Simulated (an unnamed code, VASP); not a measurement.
One calculation of Ca3P, two programs

File INCAR:

```
PREC = Accurate ; ENCUT = 500
EDIFF = 1E-7 ; ISMEAR = 0
SIGMA = 0.1 ; LREAL = F
LASPH = T ; NELM = 120
ALGO = Normal ; ISIF = 3
LWAVE = F ; LCHARG = F
GGA = PE ; IBRION = 2
NSW = 100 ; EDIFFG = -0.01
GGA_COMPAT = F ; NELMIN = 4
```

Contents of KPOINTS:

```
Automatic mesh
0
Gamma
  12 12 4
```

POSCAR

```
Ca3P
1.0
    5.2337475241      0.0000000000      0.0000000000
   -2.6168737620      4.5325583128      0.0000000000
    0.0000000000      0.0000000000      9.4814245937
Ca P
6 2
Direct
    0.0000000000      0.0000000000      0.2500000000
    0.0000000000      0.0000000000      0.7500000000
    0.3333333333      0.6666666667      0.5584044933
    0.6666666667      0.3333333333      0.0584044933
    0.3333333333      0.6666666667      0.9415955067
    0.6666666667      0.3333333333      0.4415955067
    0.3333333333      0.6666666667      0.2500000000
    0.6666666667      0.3333333333      0.7500000000
```

Input for the unnamed code:

```yaml
crystal:
  lattice:
    - [5.2337475241, 0.0, 0.0]
    - [-2.616873762, 4.5325583128, 0.0]
    - [0.0, 0.0, 9.4814245937]
  atoms:
    - { symbol: Ca, position: [0.0, 0.0, 0.25] }
    - { symbol: Ca, position: [0.0, 0.0, 0.75] }
    - { symbol: Ca, position: [0.3333333333, 0.6666666667, 0.5584044933] }
    - { symbol: Ca, position: [0.6666666667, 0.3333333333, 0.0584044933] }
    - { symbol: Ca, position: [0.3333333333, 0.6666666667, 0.9415955067] }
    - { symbol: Ca, position: [0.6666666667, 0.3333333333, 0.4415955067] }
    - { symbol: P, position: [0.3333333333, 0.6666666667, 0.25] }
    - { symbol: P, position: [0.6666666667, 0.3333333333, 0.75] }
basis:
  ecutwfc: 420
kpoints:
  mp_grid: { grid: [12, 12, 4] }
hamiltonian:
  xc: pbe
scf:
  occupations: { method: gaussian, width: 0.1 }
output:
  forces: true
  stress: true
  eigenvalues: true
relax:
  adjacent_minimum: "off"
  f_tol: 0.01
  max_steps: 80
  cell: { stress_tol: 0.05 }
```

Alike in both runs: task relaxation of cell and atoms; functional PBE; k mesh 12 × 12 × 4; occupations gaussian, width 0.1 eV; no spin polarisation.

```csv
,VASP,unnamed code
version,VASP 6.6.1,unnamed code
potentials or method,"VASP PAW PBE potentials, release 64 (Ca_sv, P)","scalar-relativistic, plane waves, PAW"
plane-wave cutoff (eV),500,420
valence electrons in the cell,70,70
```

|  | VASP | unnamed code | unnamed code less VASP |
| --- | --- | --- | --- |
| gap on the k mesh at the Fermi level, each at its own relaxed structure (eV) | none | none | - |
| relaxed volume (Å³/atom) | 28.40 | 28.33 | -0.075 |
| relaxed length of the cell vector where the two differ most in proportion (Å) | 5.252 | 5.246 | -0.0065 |

A gap of «none» marks a metal or a gap that the smearing closes.

Cost of the runs:

|  | unnamed code | VASP |
| --- | --- | --- |
| wall time | 107 s | not given |
| run on | 1 thread | 1 core |
| processor | Arm Neoverse V2 | Intel Xeon 8259CL |
| launch command | `dft run input.yaml --threads 1 --pin off --max-ram 2560MiB --backend cpu --events-out ev --progress --plain --runs-dir out` | `mpirun -np 1 vasp_std > vasp.out` |

Each time is that of a single run on a host shared with other jobs, which can slow it. The unnamed code's time covers its whole relaxation, of 4 steps. The unnamed code was a development build. These times show the scale of the cost.
